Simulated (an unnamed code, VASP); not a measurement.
One calculation of LiCl, two programs

Contents of INCAR:

```
PREC = Accurate ; ENCUT = 600
EDIFF = 1E-7 ; ISMEAR = 0
SIGMA = 0.01 ; LREAL = F
LASPH = T ; NELM = 80
ALGO = Normal ; ISIF = 3
LWAVE = F ; LCHARG = F
GGA = PE ; IBRION = 2
NSW = 80 ; EDIFFG = -0.001
```

Contents of KPOINTS:

```
Automatic mesh
0
Gamma
  6 6 6
```

File POSCAR:

```
LiCl
1.0
    2.0205536099      1.1665671706      7.1220712216
   -2.0205536099      1.1665671706      7.1220712216
    0.0000000000     -2.3331343412      7.1220712216
Li Cl
2 2
Direct
    0.8832005636      0.8832005636      0.8832005636
    0.1167994364      0.1167994364      0.1167994364
    0.2329510365      0.2329510365      0.2329510365
    0.7670489635      0.7670489635      0.7670489635
```

Input for the unnamed code:

```yaml
crystal:
  lattice:
    - [2.0205536099, 1.1665671706, 7.1220712216]
    - [-2.0205536099, 1.1665671706, 7.1220712216]
    - [0.0, -2.3331343412, 7.1220712216]
  atoms:
    - { symbol: Li, position: [0.8832005636, 0.8832005636, 0.8832005636] }
    - { symbol: Li, position: [0.1167994364, 0.1167994364, 0.1167994364] }
    - { symbol: Cl, position: [0.2329510365, 0.2329510365, 0.2329510365] }
    - { symbol: Cl, position: [0.7670489635, 0.7670489635, 0.7670489635] }
basis:
  ecutwfc: 420
kpoints:
  mp_grid: { grid: [6, 6, 6] }
hamiltonian:
  xc: pbe
scf:
  occupations: { method: fixed }
output:
  forces: true
  stress: true
  eigenvalues: true
  write_density: true
  write_potential: true
  elf: true
  volumetric_format: npy
relax:
  adjacent_minimum: "off"
  f_tol: 0.001
  max_steps: 60
  cell: { stress_tol: 0.01 }
```

Alike in both runs: task relaxation of cell and atoms; functional PBE; k mesh 6 × 6 × 6; no spin polarisation.

|  | VASP | unnamed code |
| --- | --- | --- |
| version | VASP 6.6.1 | unnamed code |
| potentials or method | VASP PAW PBE potentials, release 64 (Li_sv, Cl) | scalar-relativistic, plane waves, PAW |
| plane-wave cutoff (eV) | 600 | 420 |
| occupations | gaussian, width 0.01 eV | fixed |
| valence electrons in the cell | 20 | 20 |

The unnamed code gave:

| Property | Result |
| --- | --- |
| gap on the k mesh at the Fermi level, each at its own relaxed structure (eV) | 5.75 |
| relaxed volume (Å³/atom) | 25.30 |
| relaxed length of the cell vector where the two differ most in proportion (Å) | 7.522 |

Q: What did VASP give for the same quantities?

A: gap on the k mesh at the Fermi level, each at its own relaxed structure (eV): 5.76; relaxed volume (Å³/atom): 24.32; relaxed length of the cell vector where the two differ most in proportion (Å): 7.271.

Noted on VASP's run: the cutoff is under 1.25 times that of the potentials, so the pressure is a little rough.

Time and hardware:

- unnamed code: 23 s of wall time on 1 thread of an AMD EPYC 7R43 (Zen 3), started by `dft run input.yaml --threads 1 --pin off --max-ram 2048MiB --backend cpu --events-out ev --progress --plain --runs-dir out`.

Each run was timed once on a host shared with other jobs, which can slow it. The unnamed code's time covers its whole relaxation, of 8 steps. The unnamed code was a development build.
